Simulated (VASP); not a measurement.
# RbNa3Te2 (R-3m) in VASP: notebook

RbNa3Te2 is run at these levels: PBE; tasks: single point, relaxation of cell and atoms.

Program: VASP 6.6.1. These are calculated values, not measurements. Logs are shortened: lines on timing, memory, paths and dates and some standing lists are left out, and cuts for length are marked.

## Step 1: The cell of the first run

It takes space group R-3m (No. 166, trigonal). The conventional cell has a = 6.317 Å, b = 6.317 Å, c = 15.750 Å, α = 90.00°, β = 90.00°, γ = 120.00°. Within 4.2 Å of Rb (site symmetry -3m) lie 6 Na at 3.20 Å and 6 Te at 3.71 Å. Within 4.2 Å of Na (site symmetry 2/m) lie 4 Na at 3.16 Å and 2 Rb at 3.20 Å and 6 Te at 3.71 to 3.78 Å. Te (site symmetry 3m) has 9 Na at 3.71 to 3.78 Å and 3 Rb at 3.71 Å and 4 Te at 3.88 to 3.90 Å within 4.9 Å.

The cell was built from a structure type or drawn by symmetry, and may not be a known phase.

## Step 2: Single point, PBE

File INCAR:

```
SYSTEM = RbNa3Te2
  PREC = Accurate
  ENCUT = 520
  EDIFF = 1E-7
  ISMEAR = 0
  SIGMA = 0.1
  LREAL = .False.
  LASPH = .True.
  NELM = 60
  ALGO = Normal
  ISIF = 2
  LWAVE = .False.
  LCHARG = .True.
  GGA = PE
  LELF = .True.
  LVHAR = .True.
  NBANDS = 30
```

File KPOINTS:

```
Automatic mesh
0
Gamma
  3 3 3
  0 0 0
```

File POSCAR:

```
RbNa3Te2
1.0
    3.1583996400      1.8235028800      5.2500546200
   -3.1583996400      1.8235028800      5.2500546200
    0.0000000000     -3.6470057600      5.2500546200
Rb Na Te
1 3 2
Direct
    0.5000000000      0.5000000000      0.5000000000
    0.0000000000      0.5000000000      0.5000000000
    0.5000000000      0.5000000000      0.0000000000
    0.5000000000      0.0000000000      0.5000000000
    0.1230388300      0.1230388300      0.1230388300
    0.8769611700      0.8769611700      0.8769611700
```

Potentials or basis: VASP PAW PBE potentials, release 64 (Rb_sv, Na_pv, Te).

Launch:

```sh
$ cat potpaw_PBE.64/Rb_sv/POTCAR potpaw_PBE.64/Na_pv/POTCAR potpaw_PBE.64/Te/POTCAR > POTCAR
$ mpirun -np 1 vasp_std > vasp.out
```

OUTCAR:

```text
SYSTEM = RbNa3Te2
   PREC = Accurate
   ENCUT = 520
   EDIFF = 1E-7
   ISMEAR = 0
   LREAL = .False.
   LASPH = .True.
   NELM = 60
   ISIF = 2
   GGA = PE

 ion  position               nearest neighbor table
   1  0.500  0.500  0.500-   3 3.20   3 3.20   4 3.20   2 3.20   4 3.20   2 3.20   5 3.71   6 3.71
                             5 3.71   6 3.71   5 3.71   6 3.71
   2  0.000  0.500  0.500-   1 3.20   1 3.20
   3  0.500  0.500  0.000-   1 3.20   1 3.20
   4  0.500  0.000  0.500-   1 3.20   1 3.20
   5  0.123  0.123  0.123-   1 3.71   1 3.71   1 3.71
   6  0.877  0.877  0.877-   1 3.71   1 3.71   1 3.71

  LATTYP: Found a trigonal (rhomboedric) cell.
 ALAT       =     6.3924740557
 COS(alpha) =     0.5117680349

  Lattice vectors:

 A1 = (   3.1583996400,   1.8235028800,   5.2500546200)
 A2 = (  -3.1583996400,   1.8235028800,   5.2500546200)
 A3 = (   0.0000000000,  -3.6470057600,   5.2500546200)

Analysis of symmetry for initial positions (statically):
=====================================================================
 Subroutine PRICEL returns:
 Original cell was already a primitive cell.

 Routine SETGRP: Setting up the symmetry group for a
 trigonal (rhombohedral) supercell.

 Subroutine GETGRP returns: Found 12 space group operations
 (whereof 12 operations were pure point group operations)
 out of a pool of 12 trial point group operations.

The static configuration has the point symmetry D_3d.

Analysis of symmetry for dynamics (positions and initial velocities):
=====================================================================
 Subroutine PRICEL returns:
 Original cell was already a primitive cell.

 Routine SETGRP: Setting up the symmetry group for a
 trigonal (rhombohedral) supercell.

 Subroutine GETGRP returns: Found 12 space group operations
 (whereof 12 operations were pure point group operations)
 out of a pool of 12 trial point group operations.

The dynamic configuration has the point symmetry D_3d.

 Subroutine INISYM returns: Found 12 space group operations
 (whereof 12 operations are pure point group operations),
 and found     1 'primitive' translations

----------------------------------------------------------------------------------------

                                     Primitive cell
[... 79 lines left out ...]
   NELM   =     60;   NELMIN=  2; NELMDL= -5     # of ELM steps
   EDIFF  = 0.1E-06   stopping-criterion for ELM
   LREAL  =      F    real-space projection
   EDIFFG = 0.1E-05   stopping-criterion for IOM
   NSW    =      0    number of steps for IOM
   IBRION =     -1    ionic relax: 0-MD 1-quasi-New 2-CG
   NFREE  =      0    steps in history (QN), initial steepest desc. (CG)
   ISIF   =      2    stress and relaxation
   ISYM   =      2    0-nonsym 1-usesym 2-fastsym
   POTIM  = 0.5000    time-step for ionic-motion
   TEBEG  =    0.0;   TEEND  =   0.0 temperature during run
   PSTRESS=    0.0 pullay stress
   NELECT =      42.0000    total number of electrons
   NUPDOWN=      -1.0000    fix difference up-down
   EMIN   =  10.00;   EMAX   =-10.00  energy-range for DOS
   EFERMI =   0.00;   METHOD = LEGACY
   ISMEAR =     0;   SIGMA  =   0.10  broadening in eV -4-tet -1-fermi 0-gaus
   EFERMI_NEDOS =   21; number of points for ismear=-14 and -15
   IALGO  =     38    algorithm
   IMIX   =      4    mixing-type and parameters
     AMIX     =   0.40;   BMIX     =  1.00
     AMIX_MAG =   1.60;   BMIX_MAG =  1.00
  volume/ion in A,a.u.               =      30.24       204.05
  Fermi-wavevector in a.u.,A,eV,Ry     =   1.005221  1.899593 13.748280  1.010470
  Thomas-Fermi vector in A             =   2.137887
   LORBIT       =      0    0 simple, 1 ext, 2 COOP (PROOUT), +10 PAW based schemes
   GGA     = PE    functional components
   LHFCALC =     F    Hartree Fock is set to
   AEXX    =    0.0000 exact exchange contribution
   IVDW    =     0    specifies the selected vdW correction
   LEPSILON=     F    determine dielectric tensor
   LRPA    =     F    only Hartree local field effects (RPA)
 non-spin polarized calculation
 Gauss-broadening in eV      SIGMA  =   0.10
  energy-cutoff  :      520.00
  volume of cell :      181.42
 maximum number of plane-waves:      4927
   NGX = 23   NGY = 23   NGZ = 23

 number of electron      42.0000004 magnetization

 Free energy of the ion-electron system (eV)
  ---------------------------------------------------
  ext. energy  EPLUGINS =         0.00000000
  ---------------------------------------------------
  free energy    TOTEN  =       -12.43291783 eV

  energy without entropy =      -12.42302322  energy(sigma->0) =      -12.42797052

 E-fermi :   2.8413     XC(G=0):  -8.2376

 val. band max:        2.7551409938   @ k =   0.3333   0.3333   0.0000
 cond. band min:       3.3235809075   @ k =   0.3333   0.0000   0.0000
 fundamental gap:      0.5684399137
 Fermi energy:         2.8413394429

 k-point     1 :       0.0000    0.0000    0.0000
  band No.  band energies     occupation
      1     -25.0397      2.00000
      2     -22.6359      2.00000
      3     -22.5425      2.00000
      4     -22.5425      2.00000
      5     -22.4313      2.00000
      6     -22.4163      2.00000
[... 187 lines left out ...]
     29       8.4409      0.00000
     30       8.7919      0.00000

------------------------ aborting loop because EDIFF is reached ----------------------------------------

  FORCE on cell =-STRESS in cart. coord.  units (eV):
  Direction    XX          YY          ZZ          XY          YZ          ZX
  --------------------------------------------------------------------------------------
  -------------------------------------------------------------------------------------
  Total        1.3611144      1.3611144      1.2390628      0.0000000     -0.0000000     -0.0000000
  in kB       12.0203360     12.0203359     10.9424679      0.0000000     -0.0000000     -0.0000000
  external PRESSURE =      11.6610466 kB  Pullay stress =       0.0000000 kB

 VOLUME and BASIS-vectors are now :
 -----------------------------------------------------------------------------
  energy-cutoff  :      520.00
  volume of cell :      181.42
      direct lattice vectors                 reciprocal lattice vectors
     3.158399640  1.823502880  5.250054620     0.158308022  0.091399179  0.063491403
    -3.158399640  1.823502880  5.250054620    -0.158308022  0.091399179  0.063491403
     0.000000000 -3.647005760  5.250054620     0.000000000 -0.182798359  0.063491403

 POSITION                                       TOTAL-FORCE (eV/Angst)
 -----------------------------------------------------------------------------------
      0.00000      0.00000      7.87508         0.000000     -0.000000      0.000000
     -1.57920     -0.91175      5.25005         0.000000     -0.000000      0.000000
      0.00000      1.82350      5.25005        -0.000000     -0.000000      0.000000
      1.57920     -0.91175      5.25005        -0.000000     -0.000000      0.000000
      0.00000      0.00000      1.93788         0.000000      0.000000     -0.312464
      0.00000      0.00000     13.81228         0.000000     -0.000000      0.312464
 -----------------------------------------------------------------------------------
    total drift:                                0.000000      0.000000     -0.000000

  FREE ENERGIE OF THE ION-ELECTRON SYSTEM (eV)
  ---------------------------------------------------
  free  energy   TOTEN  =       -12.4329178256 eV

  energy  without entropy=      -12.4230232211  energy(sigma->0) =      -12.42797052
```

It took 27 s on 1 thread of Intel Xeon 6975P-C (Granite Rapids), shared host; peak memory 0.32 GiB.

Results:

```
Free energy            : -12.4329 eV
Pressure               : 1.2 GPa
Largest force          : 0.312 eV/Å
Band gap on the k mesh : zero (bands 21 and 22 overlap by 0.67 eV)
```

Forces on the atoms (eV/Å):
```
Rb   0.000  0.000  0.000
Na   0.000  0.000  0.000
Na   0.000  0.000  0.000
Na   0.000  0.000  0.000
Te   0.000  0.000 -0.312
Te   0.000  0.000  0.312
```

Caveat: the k points lie up to 0.41 Å⁻¹ apart, too coarse for converged energies and pressures of a metal; spin-orbit coupling is left out, which moves the levels of the heavy elements.

## Step 3: Single point, PBE

This run uses another cell than the first one, of 37.80 Å³/atom.

File INCAR:

```
SYSTEM = RbNa3Te2
PREC = Accurate
ENCUT = 520
EDIFF = 1E-7
ISMEAR = 0
SIGMA = 0.1
LREAL = .FALSE.
LASPH = .TRUE.
NELM = 100
ALGO = Fast
ISIF = 2
LWAVE = .FALSE.
LCHARG = .FALSE.
GGA = PE
NBANDS = 30
```

File KPOINTS:

```
regular mesh
0
G
  6 6 6
  0 0 0
```

File POSCAR:

```
RbNa3Te2
1.0
    2.7619176077      1.5945938743      8.5837090697
   -2.7619176077      1.5945938743      8.5837090697
    0.0000000000     -3.1891877485      8.5837090697
Rb Na Te
1 3 2
Direct
    0.5000000000      0.5000000000      0.5000000000
    0.0000000000      0.5000000000      0.5000000000
    0.5000000000      0.5000000000      0.0000000000
    0.5000000000      0.0000000000      0.5000000000
    0.0763973320      0.0763973320      0.0763973320
    0.9236026680      0.9236026680      0.9236026680
```

Potentials or basis: VASP PAW PBE potentials, release 64 (Rb_sv, Na_pv, Te).

Launch:

```sh
$ cat potpaw_PBE.64/Rb_sv/POTCAR potpaw_PBE.64/Na_pv/POTCAR potpaw_PBE.64/Te/POTCAR > POTCAR
$ mpirun -np 1 vasp_std > vasp.out
```

Wall time 9.6 min (1 thread of Intel Xeon 6975P-C (Granite Rapids), shared host); peak memory 0.82 GiB.

The run converged. Its results:

* Free energy: -13.9487 eV
* Pressure: 0.0 GPa

Levels at points of the mesh, in eV from the Fermi level:
```csv
k point,band 17,band 18,band 19,band 20,band 21,band 22,band 23,band 24,band 25,band 26
"(0.00, 0.00, 0.00)",-1.26,-1.26,-0.91,-0.91,-0.10,-0.09,2.42,3.01,3.71,3.71
"(0.50, 0.00, 0.00)",-2.08,-1.65,-1.60,-1.01,-0.27,0.95,1.70,2.79,4.34,4.52
"(0.50, 0.50, 0.00)",-2.10,-1.84,-1.58,-1.04,-0.28,0.91,1.92,3.18,3.99,4.49
"(0.50, 0.50, 0.50)",-1.35,-1.35,-0.78,-0.78,-0.77,0.35,1.84,2.95,3.94,3.94
```

Caveat: spin-orbit coupling is left out, which moves the levels of the heavy elements.

## Step 4: Relaxation of cell and atoms, PBE

File INCAR:

```
PREC     = Accurate       # precision mode
ENCUT    = 600            # plane-wave cutoff, eV
EDIFF    = 1E-6           # SCF threshold, eV
ISMEAR   = 0              # smearing method
SIGMA    = 0.1            # smearing width, eV
LREAL    = False          # projectors in reciprocal space
LASPH    = True           # aspherical terms in the spheres
NELM     = 100            # most SCF steps
ALGO     = Fast           # electronic algorithm
ISIF     = 3              # what is computed and relaxed
LWAVE    = False          # write WAVECAR
LCHARG   = False          # write CHGCAR
GGA      = PE             # functional
IBRION   = 2              # ionic algorithm
NSW      = 100            # ionic steps
EDIFFG   = -0.01          # ionic threshold
```

File KPOINTS:

```
Automatic mesh
0
Gamma
  6 6 6
```

File POSCAR:

```
RbNa3Te2
1.0
    3.1583996400      1.8235028800      5.2500546200
   -3.1583996400      1.8235028800      5.2500546200
    0.0000000000     -3.6470057600      5.2500546200
Rb Na Te
1 3 2
Direct
    0.5000000000      0.5000000000      0.5000000000
    0.0000000000      0.5000000000      0.5000000000
    0.5000000000      0.5000000000      0.0000000000
    0.5000000000      0.0000000000      0.5000000000
    0.1230388300      0.1230388300      0.1230388300
    0.8769611700      0.8769611700      0.8769611700
```

Launch:

```sh
$ cat potpaw_PBE.64/Rb_sv/POTCAR potpaw_PBE.64/Na_pv/POTCAR potpaw_PBE.64/Te/POTCAR > POTCAR
$ mpirun -np 1 vasp_std > vasp.out
```

Run time: 63 min. Hardware: 1 thread of Intel Xeon 6975P-C (Granite Rapids), shared host; peak memory 0.59 GiB.

The run converged. Its results:

* Free energy: -13.9034 eV
* Relaxed volume: 37.11 Å³/atom
* Relaxed cell: a = 8.974 Å, b = 8.974 Å, c = 8.974 Å, α = 35.94°, β = 35.94°, γ = 35.94°
* Space group after relaxing (to 0.1 Å): R-3m (No. 166)
* Energy gained by relaxing: 243.0 meV/atom
* Ionic steps: 36
* Pressure after relaxing: 0.0 GPa
* Largest force after relaxing: 0.006 eV/Å

Forces in eV/Å, atoms in the order of the input:
```
Rb   0.000  0.000  0.000
Na   0.000  0.000  0.000
Na   0.000  0.000  0.000
Na   0.000  0.000  0.000
Te   0.000  0.000 -0.006
Te   0.000  0.000  0.006
```

Step by step:
| step | energy change (eV) | largest force (eV/Å) | pressure (GPa) | volume (Å³) |
| --- | --- | --- | --- | --- |
| 1 | 0.0000 | 0.2984 | 1.17 | 181.42 |
| 2 | -0.0389 | 0.2495 | 0.53 | 187.29 |
| 3 | -0.0542 | 0.1883 | -0.25 | 196.34 |
| 4 | -0.0549 | 0.1970 | -0.13 | 194.82 |
| 5 | -0.0627 | 0.1961 | -0.12 | 194.85 |
| 6 | -0.0887 | 0.1852 | -0.09 | 194.92 |
| 7 | -0.1486 | 0.1335 | 0.04 | 194.98 |
| 8 | -0.2762 | 0.0485 | 0.49 | 194.72 |
| 9 | -0.3838 | 0.6071 | 2.54 | 192.82 |
| 10 | -0.3963 | 0.3025 | 1.80 | 193.56 |
| 11 | -0.3978 | 0.4509 | 2.18 | 193.18 |
| 12 | -0.3994 | 0.4582 | 2.19 | 193.26 |
| 13 | -0.4040 | 0.4806 | 2.22 | 193.50 |
| 14 | -0.4117 | 0.5286 | 2.28 | 193.96 |
| 15 | -0.4214 | 0.6317 | 2.42 | 194.88 |
| 16 | -0.4145 | 0.8701 | 2.75 | 196.63 |
| 17 | -0.4219 | 0.7327 | 2.56 | 195.66 |
| 18 | -0.4368 | 0.7279 | 2.50 | 196.41 |
| 19 | -0.4798 | 0.7155 | 2.30 | 198.67 |
| 20 | -0.5582 | 0.6925 | 1.92 | 203.21 |
| 21 | -0.6872 | 0.6579 | 1.27 | 212.38 |
| 22 | -0.8520 | 0.6331 | 0.29 | 231.03 |
| 23 | -0.8959 | 0.6290 | -0.93 | 269.61 |
| 24 | -0.9149 | 0.6395 | -0.65 | 259.71 |
| 25 | -1.0278 | 0.6483 | -0.74 | 260.09 |
| 26 | -1.2225 | 0.3369 | -1.35 | 259.70 |
| 27 | -1.3411 | 0.3146 | -0.82 | 244.03 |
| 28 | -1.3811 | 0.2835 | -0.22 | 230.90 |
| 29 | -1.3813 | 0.2799 | -0.15 | 229.57 |
| 30 | -1.4109 | 0.3158 | 0.04 | 226.90 |
| 31 | -1.4285 | 0.3981 | 0.40 | 221.41 |
| 32 | -1.4469 | 0.2441 | 0.21 | 222.23 |
| 33 | -1.4563 | 0.0196 | -0.05 | 223.52 |
| 34 | -1.4564 | 0.0371 | -0.03 | 223.41 |
| 35 | -1.4578 | 0.0157 | -0.03 | 223.03 |
| 36 | -1.4582 | 0.0056 | -0.01 | 222.65 |

Final structure:
```yaml
crystal:
  lattice:
    - [2.76854, 1.59842, 8.38571]
    - [-2.76854, 1.59842, 8.38571]
    - [0.00000, -3.19683, 8.38571]
  atoms:
    - { symbol: Rb, position: [0.50000, 0.50000, 0.50000] }
    - { symbol: Na, position: [0.00000, 0.50000, 0.50000] }
    - { symbol: Na, position: [0.50000, 0.50000, 0.00000] }
    - { symbol: Na, position: [0.50000, 0.00000, 0.50000] }
    - { symbol: Te, position: [0.07797, 0.07797, 0.07797] }
    - { symbol: Te, position: [0.92203, 0.92203, 0.92203] }
```

Levels at points of the mesh, in eV from the Fermi level:
| k point | band 17 | band 18 | band 19 | band 20 | band 21 | band 22 | band 23 | band 24 | band 25 |
| --- | --- | --- | --- | --- | --- | --- | --- | --- | --- |
| (0.00, 0.00, 0.00) | -1.31 | -1.31 | -0.98 | -0.98 | -0.16 | -0.09 | 2.41 | 2.93 | 3.61 |
| (0.50, 0.00, 0.00) | -2.13 | -1.68 | -1.66 | -1.07 | -0.28 | 0.88 | 1.66 | 2.72 | 4.49 |
| (0.50, 0.50, 0.00) | -2.15 | -1.88 | -1.64 | -1.09 | -0.30 | 0.84 | 1.88 | 3.15 | 4.04 |
| (0.50, 0.50, 0.50) | -1.42 | -1.42 | -0.83 | -0.83 | -0.81 | 0.31 | 1.78 | 2.87 | 3.86 |

Caveat: the volume moved by over 15 % at a fixed basis, so the end points are rough; spin-orbit coupling is left out, which moves the levels of the heavy elements.

## Step 5: Overview

| task | cell | k mesh | cutoff (eV) | pressure (GPa) | largest force (eV/Å) |
| --- | --- | --- | --- | --- | --- |
| single point | a = 6.392 Å, angles 59.2°, 6 atoms, atomic positions A | 3 × 3 × 3 | 520 | 1.2 | 0.31 |
| single point | a = 9.157 Å, angles 35.1°, 6 atoms, atomic positions B | 6 × 6 × 6 | 520 | 0.0 | - |
| relaxation of cell and atoms | relaxed from a = 6.392 Å, angles 59.2°, 6 atoms, atomic positions A | 6 × 6 × 6 | 600 | 0.0 | 0.01 |

Alike in all rows: level PBE; potentials or basis VASP PAW PBE potentials, release 64 (Rb_sv, Na_pv, Te); no spin polarisation; smearing gaussian 0.1 eV.

Caveats: some runs use coarse meshes; spin-orbit coupling is left out, which moves the levels of the heavy elements; the volume moved by over 15 % at a fixed basis, so the end points are rough (at least some runs).

Absolute energies hang on the potentials; compare differences alone.
